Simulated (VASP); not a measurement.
# V (Fd-3m) in VASP: single point with PBEsol

Aim: the single point of V with PBEsol.

Everything below comes from runs of VASP 6.6.1. Logs are shortened: lines on timing, memory, paths and dates and some standing lists are left out, and cuts for length are marked.

## (1) The cell of the first run

It takes space group Fd-3m (No. 227, cubic). Conventional cell: a = 5.333 Å, b = 5.333 Å, c = 5.333 Å, α = 90.00°, β = 90.00°, γ = 90.00°. Within 3.1 Å of V (site symmetry -43m) lie 4 V at 2.31 Å.

This isn't the form of V at room conditions, which is bcc.

## (2) Single point, PBEsol (18.96 Å³/atom)

INCAR reads:

```
ALGO = Normal
EDIFF = 1E-6
ENCUT = 500
GGA = PS
GGA_COMPAT = F
ISIF = 2
ISMEAR = -1
LASPH = T
LCHARG = F
LREAL = F
LWAVE = F
NBANDS = 20
NELM = 120
PREC = Accurate
SIGMA = 0.1
```

KPOINTS reads:

```
k-points
0
Gamma
  12 12 12
```

POSCAR reads:

```
V
1.0
    0.0000000000      2.6664541584      2.6664541584
    2.6664541584      0.0000000000      2.6664541584
    2.6664541584      2.6664541584      0.0000000000
V
2
Direct
    0.1250000000      0.1250000000      0.1250000000
    0.8750000000      0.8750000000      0.8750000000
```

Potentials or basis: VASP PAW PBE potentials, release 64 (V_sv).

On the command line:

```bash
$ cat potpaw_PBE.64/V_sv/POTCAR > POTCAR
$ mpirun -np 1 vasp_std > vasp.out
```

OUTCAR:

```text
EDIFF = 1E-6
   ENCUT = 500
   GGA = PS
   ISIF = 2
   ISMEAR = -1
   LASPH = T
   LREAL = F
   NELM = 120
   PREC = Accurate

 ion  position               nearest neighbor table
   1  0.125  0.125  0.125-   2 2.31   2 2.31   2 2.31   2 2.31
   2  0.875  0.875  0.875-   1 2.31   1 2.31   1 2.31   1 2.31

  LATTYP: Found a face centered cubic cell.
 ALAT       =     5.3329083168

  Lattice vectors:

 A1 = (   0.0000000000,   2.6664541584,   2.6664541584)
 A2 = (   2.6664541584,   0.0000000000,   2.6664541584)
 A3 = (   2.6664541584,   2.6664541584,   0.0000000000)

Analysis of symmetry for initial positions (statically):
=====================================================================
 Subroutine PRICEL returns:
 Original cell was already a primitive cell.

 Routine SETGRP: Setting up the symmetry group for a
 face centered cubic supercell.

 Subroutine GETGRP returns: Found 48 space group operations
 (whereof 12 operations were pure point group operations)
 out of a pool of 48 trial point group operations.

The static configuration has the point symmetry D_3d.
 The point group associated with its full space group is O_h .

Analysis of symmetry for dynamics (positions and initial velocities):
=====================================================================
 Subroutine PRICEL returns:
 Original cell was already a primitive cell.

 Routine SETGRP: Setting up the symmetry group for a
 face centered cubic supercell.

 Subroutine GETGRP returns: Found 48 space group operations
 (whereof 12 operations were pure point group operations)
 out of a pool of 48 trial point group operations.

The dynamic configuration has the point symmetry D_3d.
 The point group associated with its full space group is O_h .

 Subroutine INISYM returns: Found 48 space group operations
 (whereof 12 operations are pure point group operations),
 and found     1 'primitive' translations

----------------------------------------------------------------------------------------

                                     Primitive cell

  volume of cell :      37.9169

  direct lattice vectors                    reciprocal lattice vectors
     0.000000000  2.666454158  2.666454158    -0.187514943  0.187514943  0.187514943
     2.666454158  0.000000000  2.666454158     0.187514943 -0.187514943  0.187514943
     2.666454158  2.666454158  0.000000000     0.187514943  0.187514943 -0.187514943

  length of vectors
     3.770935634  3.770935634  3.770935634     0.324785409  0.324785409  0.324785409

  position of ions in fractional coordinates (direct lattice)
     0.125000000  0.125000000  0.125000000
     0.875000000  0.875000000  0.875000000

  ion indices of the primitive-cell ions
   primitive index   ion index
                 1           1
                 2           2

----------------------------------------------------------------------------------------

 KPOINTS: k-points

Automatic generation of k-mesh.
 Grid dimensions read from file:
 generate k-points for:   12   12   12

 Generating k-lattice:

  Cartesian coordinates                     Fractional coordinates (reciprocal lattice)
    -0.015626245  0.015626245  0.015626245     0.083333333  0.000000000  0.000000000
     0.015626245 -0.015626245  0.015626245     0.000000000  0.083333333  0.000000000
     0.015626245  0.015626245 -0.015626245     0.000000000  0.000000000  0.083333333

  Length of vectors
     0.027065451  0.027065451  0.027065451

  Shift w.r.t. Gamma in fractional coordinates (k-lattice)
     0.000000000  0.000000000  0.000000000

 Subroutine IBZKPT returns following result:
 ===========================================

 Found     72 irreducible k-points:

 Following reciprocal coordinates:
            Coordinates               Weight
  0.000000  0.000000  0.000000      1.000000
  0.083333  0.000000  0.000000      8.000000
  0.166667  0.000000  0.000000      8.000000
  0.250000  0.000000  0.000000      8.000000
  0.333333  0.000000  0.000000      8.000000
  0.416667  0.000000  0.000000      8.000000
[... 16 lines left out ...]
  0.500000  0.166667  0.000000     24.000000
 -0.416667  0.166667  0.000000     24.000000
 [... further k-points ...]
   k-points           NKPTS =     72   k-points in BZ     NKDIM =     72   number of bands    NBANDS=     20
   number of dos      NEDOS =    301   number of ions     NIONS =      2
   total plane-waves  NPLWV =  21952
   dimension x,y,z NGX =    28 NGY =   28 NGZ =   28
   dimension x,y,z NGXF=    56 NGYF=   56 NGZF=   56
   ions per type =               2
   NGX,Y,Z   is equivalent  to a cutoff of  12.34, 12.34, 12.34 a.u.
   NGXF,Y,Z  is equivalent  to a cutoff of  24.69, 24.69, 24.69 a.u.
 SYSTEM =  unknown system
   PREC   = accura    normal or accurate (medium, high low for compatibility)
   ISTART =      0    job   : 0-new  1-cont  2-samecut
   ICHARG =      2    charge: 1-file 2-atom 10-const
   ISPIN  =      1    spin polarized calculation?
   LNONCOLLINEAR =      F non collinear calculations
   LSORBIT =      F    spin-orbit coupling
   LASPH  =      T    aspherical Exc in radial PAW
   ENCUT  =  500.0 eV  36.75 Ry    6.06 a.u.   6.88  6.88  6.88*2*pi/ulx,y,z
   NELM   =    120;   NELMIN=  2; NELMDL= -5     # of ELM steps
   EDIFF  = 0.1E-05   stopping-criterion for ELM
   LREAL  =      F    real-space projection
   EDIFFG = 0.1E-04   stopping-criterion for IOM
   NSW    =      0    number of steps for IOM
   IBRION =     -1    ionic relax: 0-MD 1-quasi-New 2-CG
   NFREE  =      0    steps in history (QN), initial steepest desc. (CG)
   ISIF   =      2    stress and relaxation
   ISYM   =      2    0-nonsym 1-usesym 2-fastsym
   POTIM  = 0.5000    time-step for ionic-motion
   TEBEG  =    0.0;   TEEND  =   0.0 temperature during run
   PSTRESS=    0.0 pullay stress
   NELECT =      26.0000    total number of electrons
   NUPDOWN=      -1.0000    fix difference up-down
   EMIN   =  10.00;   EMAX   =-10.00  energy-range for DOS
   EFERMI =   0.00;   METHOD = LEGACY
   ISMEAR =    -1;   SIGMA  =   0.10  broadening in eV -4-tet -1-fermi 0-gaus
   EFERMI_NEDOS =   21; number of points for ismear=-14 and -15
   IALGO  =     38    algorithm
   IMIX   =      4    mixing-type and parameters
     AMIX     =   0.40;   BMIX     =  1.00
     AMIX_MAG =   1.60;   BMIX_MAG =  1.00
  volume/ion in A,a.u.               =      18.96       127.94
  Fermi-wavevector in a.u.,A,eV,Ry     =   1.443628  2.728060 28.355364  2.084060
  Thomas-Fermi vector in A             =   2.562014
   LORBIT       =      0    0 simple, 1 ext, 2 COOP (PROOUT), +10 PAW based schemes
   GGA     = PS    functional components
   LHFCALC =     F    Hartree Fock is set to
   AEXX    =    0.0000 exact exchange contribution
   IVDW    =     0    specifies the selected vdW correction
   LEPSILON=     F    determine dielectric tensor
   LRPA    =     F    only Hartree local field effects (RPA)
 non-spin polarized calculation
  energy-cutoff  :      500.00
  volume of cell :       37.92
 maximum number of plane-waves:       982
   NGX = 13   NGY = 13   NGZ = 13

 number of electron      26.0000006 magnetization

 Free energy of the ion-electron system (eV)
  ---------------------------------------------------
  ext. energy  EPLUGINS =         0.00000000
  ---------------------------------------------------
  free energy    TOTEN  =       -14.35648010 eV

  energy without entropy =      -14.18282183  energy(sigma->0) =      -14.26965096

 E-fermi :   5.8770     XC(G=0): -10.9442

 val. band max:        5.8753651121   @ k =   0.3333   0.0833   0.0000
 cond. band min:       5.8772573775   @ k =  -0.4167   0.4167   0.1667
 fundamental gap:      0.0018922654
 Fermi energy:         5.8770268746

 k-point     1 :       0.0000    0.0000    0.0000
  band No.  band energies     occupation
      1     -57.5773      2.00000
      2     -56.9887      2.00000
      3     -31.7313      2.00000
      4     -31.7313      2.00000
      5     -31.7313      2.00000
      6     -30.9181      2.00000
[... 12 lines left out ...]
     19       9.5610      0.00000
     20      18.8690      0.00000

 k-point     2 :       0.0833    0.0000    0.0000
  band No.  band energies     occupation
      1     -57.5699      2.00000
      2     -56.9963      2.00000
      3     -31.7388      2.00000
      4     -31.7388      2.00000
      5     -31.7316      2.00000
      6     -30.9190      2.00000
[... 12 lines left out ...]
     19       9.5557      0.00000
     20      17.1098      0.00000

 k-point     3 :       0.1667    0.0000    0.0000
  band No.  band energies     occupation
      1     -57.5487      2.00000
      2     -57.0183      2.00000
      3     -31.7585      2.00000
      4     -31.7585      2.00000
      5     -31.7328      2.00000
      6     -30.9210      2.00000
[... 12 lines left out ...]
     19       9.5337      0.00000
     20      15.2369      0.00000

 k-point     4 :       0.2500    0.0000    0.0000
  band No.  band energies     occupation
      1     -57.5166      2.00000
      2     -57.0514      2.00000
      3     -31.7840      2.00000
      4     -31.7840      2.00000
      5     -31.7351      2.00000
      6     -30.9229      2.00000
[... 12 lines left out ...]
     19       9.4792      0.00000
     20      13.4485      0.00000

 k-point     5 :       0.3333    0.0000    0.0000
  band No.  band energies     occupation
      1     -57.4791      2.00000
      2     -57.0900      2.00000
      3     -31.8082      2.00000
      4     -31.8082      2.00000
      5     -31.7382      2.00000
      6     -30.9240      2.00000
[... 12 lines left out ...]
     19       9.3772      0.00000
     20      11.8568      0.00000
[... 353 lines left out ...]
      6     -31.0228      2.00000
[... 12 lines left out ...]
     19       9.6943      0.00000
     20      12.8061      0.00000

 k-point    22 :       0.4167    0.1667    0.0000
  band No.  band energies     occupation
      1     -57.4415      2.00000
      2     -57.1284      2.00000
      3     -31.8804      2.00000
      4     -31.8546      2.00000
      5     -31.6213      2.00000
      6     -31.0373      2.00000
[... 12 lines left out ...]
     19       9.5915      0.00000
     20      11.3153      0.00000

 k-point    23 :       0.5000    0.1667    0.0000
  band No.  band energies     occupation
      1     -57.4125      2.00000
      2     -57.1579      2.00000
      3     -31.9026      2.00000
      4     -31.8584      2.00000
      5     -31.6151      2.00000
      6     -31.0428      2.00000
[... 12 lines left out ...]
     19       9.3780      0.00000
     20      10.3077      0.00000

 k-point    24 :      -0.4167    0.1667    0.0000
  band No.  band energies     occupation
      1     -57.4083      2.00000
      2     -57.1622      2.00000
      3     -31.9109      2.00000
      4     -31.8501      2.00000
      5     -31.6200      2.00000
      6     -31.0372      2.00000
[... 12 lines left out ...]
     19       9.4249      0.00000
     20      10.1900      0.00000

 [... further k-points ...]

------------------------ aborting loop because EDIFF is reached ----------------------------------------

  FORCE on cell =-STRESS in cart. coord.  units (eV):
  Direction    XX          YY          ZZ          XY          YZ          ZX
  --------------------------------------------------------------------------------------
  -------------------------------------------------------------------------------------
  Total       -1.0657296     -1.0657296     -1.0657296     -0.0000000     -0.0000000      0.0000000
  in kB      -45.0324177    -45.0324177    -45.0324177     -0.0000000     -0.0000000      0.0000000
  external PRESSURE =     -45.0324177 kB  Pullay stress =       0.0000000 kB

 VOLUME and BASIS-vectors are now :
 -----------------------------------------------------------------------------
  energy-cutoff  :      500.00
  volume of cell :       37.92
      direct lattice vectors                 reciprocal lattice vectors
     0.000000000  2.666454158  2.666454158    -0.187514943  0.187514943  0.187514943
     2.666454158  0.000000000  2.666454158     0.187514943 -0.187514943  0.187514943
     2.666454158  2.666454158  0.000000000     0.187514943  0.187514943 -0.187514943

 POSITION                                       TOTAL-FORCE (eV/Angst)
 -----------------------------------------------------------------------------------
      0.66661      0.66661      0.66661        -0.000000     -0.000000     -0.000000
      4.66629      4.66629      4.66629         0.000000      0.000000      0.000000
 -----------------------------------------------------------------------------------
    total drift:                                0.000000      0.000000     -0.000000

  FREE ENERGIE OF THE ION-ELECTRON SYSTEM (eV)
  ---------------------------------------------------
  free  energy   TOTEN  =       -14.3564801018 eV

  energy  without entropy=      -14.1828218261  energy(sigma->0) =      -14.26965096
```

Run time: 39 s. Hardware: 1 thread of Intel Xeon (Emerald Rapids), shared host; peak memory 0.18 GiB.

Results:

- Free energy: -14.3565 eV
- Pressure: -4.5 GPa
- Band gap on the k mesh: zero (bands 13 and 14 overlap by 0.98 eV)

Levels at points of the mesh, in eV from the Fermi level:
```csv
k point,band 10,band 11,band 12,band 13,band 14,band 15,band 16,band 17
"(0.00, 0.00, 0.00)",-1.03,-1.03,-0.53,-0.53,-0.53,1.50,1.50,1.50
"(0.50, 0.00, 0.00)",-1.62,-0.97,-0.97,-0.53,-0.53,0.27,2.30,2.30
"(0.50, 0.50, 0.00)",-2.17,-0.43,-0.43,0.16,0.16,1.25,1.25,3.51
```

Caveat: the cell stands under tension; the PAW data sets were made with another functional, which shifts forces and pressure a little.
